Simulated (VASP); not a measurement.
# GaAs (zinc blende type) in VASP: notebook

GaAs (zinc blende type) is run at these levels: PBE, r2SCAN; tasks: single point.

Everything below comes from runs of VASP 6.6.1. Logs are shortened: lines on timing, memory, paths and dates and some standing lists are left out, and cuts for length are marked.

### 1 The cell of the first run

It takes space group R3m (No. 160, trigonal). Conventional cell: a = 4.066 Å, b = 4.066 Å, c = 9.959 Å, α = 90.00°, β = 90.00°, γ = 120.00°. Within 3.2 Å of Ga (site symmetry 3m) lie 4 As at 2.43 to 2.51 Å. As (site symmetry 3m) has 4 Ga at 2.43 to 2.51 Å within 3.2 Å.

### 2 Single point, PBE

File INCAR:

```
SYSTEM = GaAs
ALGO = Normal
EDIFF = 1E-7
ENCUT = 520
GGA = PE
ISIF = 2
ISMEAR = -1
LASPH = .TRUE.
LCHARG = .TRUE.
LELF = .TRUE.
LREAL = .FALSE.
LVHAR = .TRUE.
LWAVE = .FALSE.
NBANDS = 16
NELM = 100
PREC = Accurate
SIGMA = 0.05
```

File KPOINTS:

```
k-points
0
G
  4 4 4
  0 0 0
```

File POSCAR:

```
GaAs
1.0
    0.0000000000      2.8750000000      2.8750000000
    2.8750000000      0.0000000000      2.8750000000
    2.8750000000      2.8750000000      0.0000000000
Ga As
1 1
Direct
    0.0060245245      0.0060245245      0.0060245245
    0.2500000000      0.2500000000      0.2500000000
```

Potentials or basis: VASP PAW PBE potentials, release 64 (Ga_d, As).

Started as:

```
cat potpaw_PBE.64/Ga_d/POTCAR potpaw_PBE.64/As/POTCAR > POTCAR
mpirun -np 1 vasp_std > vasp.out
```

OUTCAR:

```text
SYSTEM = GaAs
   EDIFF = 1E-7
   ENCUT = 520
   GGA = PE
   ISIF = 2
   ISMEAR = -1
   LASPH = .TRUE.
   LREAL = .FALSE.
   NELM = 100
   PREC = Accurate

 ion  position               nearest neighbor table
   1  0.006  0.006  0.006-   2 2.43   2 2.51   2 2.51   2 2.51
   2  0.250  0.250  0.250-   1 2.43   1 2.51   1 2.51   1 2.51

  LATTYP: Found a face centered cubic cell.
 ALAT       =     5.7500000000

  Lattice vectors:

 A1 = (   0.0000000000,   2.8750000000,   2.8750000000)
 A2 = (   2.8750000000,   0.0000000000,   2.8750000000)
 A3 = (   2.8750000000,   2.8750000000,   0.0000000000)

Analysis of symmetry for initial positions (statically):
=====================================================================
 Subroutine PRICEL returns:
 Original cell was already a primitive cell.

 Routine SETGRP: Setting up the symmetry group for a
 face centered cubic supercell.

 Subroutine GETGRP returns: Found  6 space group operations
 (whereof  6 operations were pure point group operations)
 out of a pool of 48 trial point group operations.

The static configuration has the point symmetry C_3v.

Analysis of symmetry for dynamics (positions and initial velocities):
=====================================================================
 Subroutine PRICEL returns:
 Original cell was already a primitive cell.

 Routine SETGRP: Setting up the symmetry group for a
 face centered cubic supercell.

 Subroutine GETGRP returns: Found  6 space group operations
 (whereof  6 operations were pure point group operations)
 out of a pool of 48 trial point group operations.

The dynamic configuration has the point symmetry C_3v.

 Subroutine INISYM returns: Found  6 space group operations
 (whereof  6 operations are pure point group operations),
 and found     1 'primitive' translations

----------------------------------------------------------------------------------------

                                     Primitive cell

  volume of cell :      47.5273

  direct lattice vectors                    reciprocal lattice vectors
     0.000000000  2.875000000  2.875000000    -0.173913043  0.173913043  0.173913043
     2.875000000  0.000000000  2.875000000     0.173913043 -0.173913043  0.173913043
     2.875000000  2.875000000  0.000000000     0.173913043  0.173913043 -0.173913043

  length of vectors
     4.065863992  4.065863992  4.065863992     0.301226227  0.301226227  0.301226227

  position of ions in fractional coordinates (direct lattice)
[... 65 lines left out ...]
   ENCUT  =  520.0 eV  38.22 Ry    6.18 a.u.   7.56  7.56  7.56*2*pi/ulx,y,z
   NELM   =    100;   NELMIN=  2; NELMDL= -5     # of ELM steps
   EDIFF  = 0.1E-06   stopping-criterion for ELM
   LREAL  =      F    real-space projection
   EDIFFG = 0.1E-05   stopping-criterion for IOM
   NSW    =      0    number of steps for IOM
   IBRION =     -1    ionic relax: 0-MD 1-quasi-New 2-CG
   NFREE  =      0    steps in history (QN), initial steepest desc. (CG)
   ISIF   =      2    stress and relaxation
   ISYM   =      2    0-nonsym 1-usesym 2-fastsym
   POTIM  = 0.5000    time-step for ionic-motion
   TEBEG  =    0.0;   TEEND  =   0.0 temperature during run
   PSTRESS=    0.0 pullay stress
   NELECT =      18.0000    total number of electrons
   NUPDOWN=      -1.0000    fix difference up-down
   EMIN   =  10.00;   EMAX   =-10.00  energy-range for DOS
   EFERMI =   0.00;   METHOD = LEGACY
   ISMEAR =    -1;   SIGMA  =   0.05  broadening in eV -4-tet -1-fermi 0-gaus
   EFERMI_NEDOS =   21; number of points for ismear=-14 and -15
   IALGO  =     38    algorithm
   IMIX   =      4    mixing-type and parameters
     AMIX     =   0.40;   BMIX     =  1.00
     AMIX_MAG =   1.60;   BMIX_MAG =  1.00
  volume/ion in A,a.u.               =      23.76       160.37
  Fermi-wavevector in a.u.,A,eV,Ry     =   1.184453  2.238292 19.088005  1.402929
  Thomas-Fermi vector in A             =   2.320667
   LORBIT       =      0    0 simple, 1 ext, 2 COOP (PROOUT), +10 PAW based schemes
   GGA     = PE    functional components
   LHFCALC =     F    Hartree Fock is set to
   AEXX    =    0.0000 exact exchange contribution
   IVDW    =     0    specifies the selected vdW correction
   LEPSILON=     F    determine dielectric tensor
   LRPA    =     F    only Hartree local field effects (RPA)
 non-spin polarized calculation
  energy-cutoff  :      520.00
  volume of cell :       47.53
 maximum number of plane-waves:      1299
   NGX = 15   NGY = 15   NGZ = 15

 number of electron      18.0000001 magnetization

 Free energy of the ion-electron system (eV)
  ---------------------------------------------------
  ext. energy  EPLUGINS =         0.00000000
  ---------------------------------------------------
  free energy    TOTEN  =        -8.08657496 eV

  energy without entropy =       -8.08364073  energy(sigma->0) =       -8.08510785

 E-fermi :   3.6631     XC(G=0):  -9.3357

 val. band max:        3.6510288404   @ k =   0.0000   0.0000   0.0000
 cond. band min:       4.3105495002   @ k =   0.5000   0.0000   0.0000
 fundamental gap:      0.6595206598
 Fermi energy:         3.6631020036

 k-point     1 :       0.0000    0.0000    0.0000
  band No.  band energies     occupation
      1     -11.2673      2.00000
      2     -11.2576      2.00000
      3     -11.2576      2.00000
      4     -11.1936      2.00000
      5     -11.1936      2.00000
      6      -8.8606      2.00000
[... 224 lines left out ...]
      3     -11.2224      2.00000
      4     -11.2025      2.00000
      5     -11.1898      2.00000
      6      -6.5186      2.00000
[... 8 lines left out ...]
     15      15.3538      0.00000
     16      16.4922      0.00000

------------------------ aborting loop because EDIFF is reached ----------------------------------------

  FORCE on cell =-STRESS in cart. coord.  units (eV):
  Direction    XX          YY          ZZ          XY          YZ          ZX
  --------------------------------------------------------------------------------------
  -------------------------------------------------------------------------------------
  Total        0.2119331      0.2119331      0.2119331      0.2373850      0.2373850      0.2373850
  in kB        7.1444010      7.1444010      7.1444010      8.0024016      8.0024016      8.0024016
  external PRESSURE =       7.1444010 kB  Pullay stress =       0.0000000 kB

 VOLUME and BASIS-vectors are now :
 -----------------------------------------------------------------------------
  energy-cutoff  :      520.00
  volume of cell :       47.53
      direct lattice vectors                 reciprocal lattice vectors
     0.000000000  2.875000000  2.875000000    -0.173913043  0.173913043  0.173913043
     2.875000000  0.000000000  2.875000000     0.173913043 -0.173913043  0.173913043
     2.875000000  2.875000000  0.000000000     0.173913043  0.173913043 -0.173913043

 POSITION                                       TOTAL-FORCE (eV/Angst)
 -----------------------------------------------------------------------------------
      0.03464      0.03464      0.03464        -0.311101     -0.311101     -0.311101
      1.43750      1.43750      1.43750         0.311101      0.311101      0.311101
 -----------------------------------------------------------------------------------
    total drift:                                0.000116      0.000116      0.000116

  FREE ENERGIE OF THE ION-ELECTRON SYSTEM (eV)
  ---------------------------------------------------
  free  energy   TOTEN  =        -8.0865749646 eV

  energy  without entropy=       -8.0836407317  energy(sigma->0) =       -8.08510785
```

OSZICAR:

```text
N       E                     dE             d eps       ncg     rms          rms(c)
DAV:   1     0.855176382691E+02    0.85518E+02   -0.90680E+03   424   0.151E+03
DAV:   2    -0.144504945787E+01   -0.86963E+02   -0.82595E+02   496   0.312E+02
DAV:   3    -0.814748616688E+01   -0.67024E+01   -0.66852E+01   472   0.664E+01
DAV:   4    -0.825978059318E+01   -0.11229E+00   -0.11227E+00   552   0.967E+00
DAV:   5    -0.826139914030E+01   -0.16185E-02   -0.16185E-02   472   0.104E+00    0.284E+00
DAV:   6    -0.810322411869E+01    0.15818E+00   -0.23970E-01   656   0.794E+00    0.171E+00
DAV:   7    -0.808443416211E+01    0.18790E-01   -0.65381E-02   544   0.172E+00    0.599E-01
DAV:   8    -0.808584423959E+01   -0.14101E-02   -0.11413E-02   496   0.117E+00    0.105E-01
DAV:   9    -0.808640918862E+01   -0.56495E-03   -0.11344E-03   520   0.430E-01    0.565E-02
DAV:  10    -0.808650263839E+01   -0.93450E-04   -0.88923E-05   536   0.845E-02    0.306E-02
DAV:  11    -0.808657427426E+01   -0.71636E-04   -0.10089E-04   472   0.739E-02    0.361E-03
DAV:  12    -0.808657450877E+01   -0.23451E-06   -0.18718E-06   536   0.165E-02    0.178E-03
DAV:  13    -0.808657498964E+01   -0.48087E-06   -0.87116E-07   496   0.678E-03    0.785E-04
DAV:  14    -0.808657496458E+01    0.25062E-07   -0.26425E-08   424   0.168E-03
   1 F= -.80865750E+01 E0= -.80851078E+01  d E =-.293423E-02
```

stdout:

```text
POSCAR found type information on POSCAR GaAs
 POSCAR found :  2 types and       2 ions
 scaLAPACK will be used
 LDA part: xc-table for (Slater+PW92), standard interpolation
 POSCAR, INCAR and KPOINTS ok, starting setup
 FFT: planning ... GRIDC
 FFT: planning ... GRID_SOFT
 FFT: planning ... GRID
 WAVECAR not read
 entering main loop
```

It took 16 s on 1 thread of AMD EPYC 7R43 (Zen 3), shared host; peak memory 0.13 GiB.

Results:

```
Free energy   : -8.0866 eV
Pressure      : 0.7 GPa
Largest force : 0.539 eV/Å
```

Forces in eV/Å, atoms in the order of the input:
```
Ga  -0.311 -0.311 -0.311
As   0.311  0.311  0.311
```

Stress tensor (GPa, compression positive):
```
0.71 0.80 0.80
0.80 0.71 0.80
0.80 0.80 0.71
```

Caveat: the k points lie up to 0.47 Å⁻¹ apart.

### 3 Single point, PBE

File INCAR:

```
ALGO = Normal
EDIFF = 1E-6
ENCUT = 520
GGA = PE
ISIF = 2
ISMEAR = -1
LASPH = T
LCHARG = T
LELF = T
LREAL = F
LVHAR = T
LWAVE = F
NBANDS = 16
NELM = 60
PREC = Accurate
SIGMA = 0.02
```

File KPOINTS:

```
k-points
0
Gamma
  6 6 6
```

POSCAR: that of step 2 with these lines changed.

```diff
@@ -8,3 +8,3 @@
 Direct
-    0.0060245245      0.0060245245      0.0060245245
+    0.0000000000      0.0000000000      0.0000000000
     0.2500000000      0.2500000000      0.2500000000
```

Potentials or basis: VASP PAW PBE potentials, release 64 (Ga_d, As).

Started as:

```
cat potpaw_PBE.64/Ga_d/POTCAR potpaw_PBE.64/As/POTCAR > POTCAR
mpirun -np 1 vasp_std > vasp.out
```

It took 20 s on 1 thread of AMD EPYC 7R43 (Zen 3), shared host; peak memory 0.13 GiB.

Results (log left out):

```yaml
Free_energy: -8.2510 eV
Pressure: 0.0 GPa
Band_gap_on_the_k_mesh: 0.14 eV, direct
```

Levels at points of the mesh, in eV from the valence-band top:
```tsv
k point	band 5	band 6	band 7	band 8	band 9	band 10	band 11	band 12	band 13	band 14
(0.00, 0.00, 0.00)	-14.67	-12.37	0.00	0.00	0.00	0.14	3.71	3.71	3.71	7.43
(0.50, 0.00, 0.00)	-14.67	-10.76	-6.38	-1.07	-1.07	0.86	4.61	4.61	7.69	10.02
(0.50, 0.50, 0.00)	-14.66	-10.08	-6.59	-2.51	-2.51	1.55	1.67	9.76	9.76	10.53
```

### 4 Single point, r2SCAN

POSCAR is that of step 3.

File INCAR.step1:

```
PREC = Accurate
ENCUT = 520
ISMEAR = -1
SIGMA = 0.02
LREAL = F
LASPH = T
NELM = 80
NBANDS = 16
GGA = PE
ALGO = Normal
EDIFF = 1E-4
LWAVE = T
LCHARG = F
```

File INCAR.step2:

```
PREC = Accurate
ENCUT = 520
EDIFF = 1E-6
ISMEAR = -1
SIGMA = 0.02
LREAL = F
LASPH = T
NELM = 80
ALGO = Normal
ISIF = 2
LWAVE = F
LCHARG = F
METAGGA = R2SCAN
LMIXTAU = T
NBANDS = 16
ISTART = 1
```

File KPOINTS:

```
Automatic mesh
0
Gamma
  6 6 6
```

Started as:

```
cat potpaw_PBE.64/Ga_d/POTCAR potpaw_PBE.64/As/POTCAR > POTCAR
cp INCAR.step1 INCAR
mpirun -np 1 vasp_std > vasp.out
cp INCAR.step2 INCAR
mpirun -np 1 vasp_std > vasp.out
```

It took 84 s on 1 thread of AMD EPYC 7R43 (Zen 3), shared host; peak memory 0.13 GiB.

The run converged. Its results:

| Property | Result |
| --- | --- |
| Free energy | -27.0179 eV |
| Pressure | -2.8 GPa |
| Band gap on the k mesh | 0.59 eV, direct |

Levels at points of the mesh, in eV from the valence-band top:
| k point | band 6 | band 7 | band 8 | band 9 | band 10 | band 11 | band 12 | band 13 |
| --- | --- | --- | --- | --- | --- | --- | --- | --- |
| (0.00, 0.00, 0.00) | -12.85 | 0.00 | 0.00 | 0.00 | 0.59 | 4.02 | 4.02 | 4.02 |
| (0.50, 0.00, 0.00) | -11.15 | -6.54 | -1.11 | -1.11 | 1.20 | 4.96 | 4.96 | 8.21 |
| (0.50, 0.50, 0.00) | -10.44 | -6.76 | -2.60 | -2.60 | 1.84 | 1.96 | 10.44 | 10.44 |

Caveat: the PAW data sets were made with another functional, which shifts forces and pressure a little. r2SCAN opens gaps a little over a GGA but as a rule still falls short of measured ones.

### 5 Single point, PBE

File INCAR:

```
SYSTEM = GaAs
ALGO = Normal
EDIFF = 1E-6
ENCUT = 520
GGA = PE
ISIF = 2
ISMEAR = -1
LASPH = .True.
LCHARG = .True.
LELF = .True.
LREAL = .False.
LVHAR = .True.
LWAVE = .False.
NBANDS = 16
NELM = 60
PREC = Accurate
SIGMA = 0.1
```

File KPOINTS:

```
k-points
0
Gamma
  8 8 8
  0 0 0
```

POSCAR is that of step 4.

Started as:

```
cat potpaw_PBE.64/Ga_d/POTCAR potpaw_PBE.64/As/POTCAR > POTCAR
mpirun -np 1 vasp_std > vasp.out
```

It took 34 s on 1 thread of AMD EPYC 7R43 (Zen 3), shared host; peak memory 0.14 GiB.

The run converged. Its results:

| Property | Result |
| --- | --- |
| Free energy | -8.2720 eV |
| Pressure | 0.0 GPa |

Levels at points of the mesh, in eV from the Fermi level:
| k point | band 6 | band 7 | band 8 | band 9 | band 10 | band 11 | band 12 | band 13 |
| --- | --- | --- | --- | --- | --- | --- | --- | --- |
| (0.00, 0.00, 0.00) | -12.58 | -0.21 | -0.21 | -0.21 | -0.06 | 3.50 | 3.50 | 3.50 |
| (0.50, 0.00, 0.00) | -10.97 | -6.58 | -1.28 | -1.28 | 0.65 | 4.40 | 4.40 | 7.49 |
| (0.50, 0.50, 0.00) | -10.30 | -6.80 | -2.71 | -2.71 | 1.35 | 1.47 | 9.56 | 9.56 |

### 6 Overview

```csv
level,k mesh,smearing,gap on the mesh (eV),pressure (GPa)
PBE,4 × 4 × 4,fermi-dirac 0.05 eV,-,0.7
PBE,6 × 6 × 6,fermi-dirac 0.02 eV,0.14,0.0
r2SCAN,6 × 6 × 6,fermi-dirac 0.02 eV,0.59,-2.8
PBE,8 × 8 × 8,fermi-dirac 0.1 eV,-,0.0
```

Alike in all rows: task single point; potentials or basis VASP PAW PBE potentials, release 64 (Ga_d, As); no spin polarisation; cell as given; cutoff (eV) 520.

Caveats: some runs use coarse meshes; the PAW data sets were made with another functional, which shifts forces and pressure a little (some runs).

Total energies depend on the potentials used, so only differences within one code and one set of settings carry meaning.
